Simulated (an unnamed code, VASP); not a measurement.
**One calculation of MgO, two programs**

Contents of INCAR:

```
  PREC = Accurate
  ENCUT = 520
  EDIFF = 1E-6
  ISMEAR = 0
  SIGMA = 0.05
  LREAL = F
  LASPH = T
  NELM = 60
  ALGO = Normal
  ISIF = 2
  LWAVE = F
  LCHARG = F
  GGA = PS
  NBANDS = 36
```

KPOINTS

```
Automatic mesh
0
Gamma
  9 9 2
```

The input POSCAR:

```
MgO
1.0
    2.1351500000     -2.1351500000      0.0000000000
    2.1351500000      0.0000000000     -2.1351500000
    8.6849375673      8.6849375673      8.6849375673
Mg O
6 6
Direct
    0.6666666667      0.6666666667      0.0409741959
    0.0000000000      0.0000000000      0.8604581141
    0.3333333333      0.3333333333      0.2048709795
    0.6666666667      0.6666666667      0.5326645468
    0.0000000000      0.0000000000      0.3687677632
    0.3333333333      0.3333333333      0.6965613304
    0.6666666667      0.6666666667      0.2868193714
    0.0000000000      0.0000000000      0.1229225877
    0.3333333333      0.3333333333      0.4507161550
    0.6666666667      0.6666666667      0.7785097223
    1.0000000000      1.0000000000      0.6146129386
    0.3333333333      0.3333333333      0.9424065059
```

Input for the unnamed code:

```yaml
crystal:
  lattice:
    - [2.13515, -2.13515, 0.0]
    - [2.13515, 0.0, -2.13515]
    - [8.6849375673, 8.6849375673, 8.6849375673]
  atoms:
    - { symbol: Mg, position: [0.6666666667, 0.6666666667, 0.0409741959] }
    - { symbol: Mg, position: [0.0, 0.0, 0.8604581141] }
    - { symbol: Mg, position: [0.3333333333, 0.3333333333, 0.2048709795] }
    - { symbol: Mg, position: [0.6666666667, 0.6666666667, 0.5326645468] }
    - { symbol: Mg, position: [0.0, 0.0, 0.3687677632] }
    - { symbol: Mg, position: [0.3333333333, 0.3333333333, 0.6965613304] }
    - { symbol: O, position: [0.6666666667, 0.6666666667, 0.2868193714] }
    - { symbol: O, position: [0.0, 0.0, 0.1229225877] }
    - { symbol: O, position: [0.3333333333, 0.3333333333, 0.450716155] }
    - { symbol: O, position: [0.6666666667, 0.6666666667, 0.7785097223] }
    - { symbol: O, position: [1.0, 1.0, 0.6146129386] }
    - { symbol: O, position: [0.3333333333, 0.3333333333, 0.9424065059] }
basis:
  ecutwfc: 420
kpoints:
  mp_grid: { grid: [9, 9, 2] }
hamiltonian:
  xc: pbesol
scf:
  occupations: { method: gaussian, width: 0.05 }
output:
  forces: true
  stress: true
  eigenvalues: true
```

Alike in both runs: task single point; functional PBEsol; k mesh 9 × 9 × 2; occupations gaussian, width 0.05 eV; no spin polarisation.

```csv
,VASP,unnamed code
version,VASP 6.6.1,unnamed code
potentials or method,"VASP PAW PBE potentials, release 64 (Mg, O)","scalar-relativistic, plane waves, PAW"
plane-wave cutoff (eV),520,420
valence electrons in the cell,48,96
```

The unnamed code gave:

| Quantity | Value |
| --- | --- |
| gap on the k mesh at the Fermi level (eV) | 3.18 |
| least direct gap on the mesh (eV) | 3.18 |
| pressure (GPa) | -7.4 |
| traceless stress, the component that is largest in VASP (GPa) | -1.68 |
| rms of the force components (eV/Å) | 0.415 |

Question: Estimate VASP's values.

Answer: gap on the k mesh at the Fermi level (eV): 3.16; least direct gap on the mesh (eV): 3.16; pressure (GPa): -8.0; traceless stress, the component that is largest in VASP (GPa): -1.68; rms of the force components (eV/Å): 0.418.

VASP's potentials were made for PBE, not for PBEsol. Atom by atom the forces differ by 0.003 eV/Å (rms over components). VASP's potentials hold 48 valence electrons a cell and the unnamed code's 96, so a difference there can come from the potentials and not from the codes.

Run times:

- unnamed code: 3.1 s of wall time on 2 threads of an Intel Xeon 6975P-C (Granite Rapids), started by `dft run input.yaml --threads 2 --pin off --max-ram 5120MiB --backend cpu --events-out ev --progress --plain --runs-dir out`.

Each run was timed once on a host shared with other jobs, which can slow it. A time includes anything else that the run computed. The unnamed code was a development build.
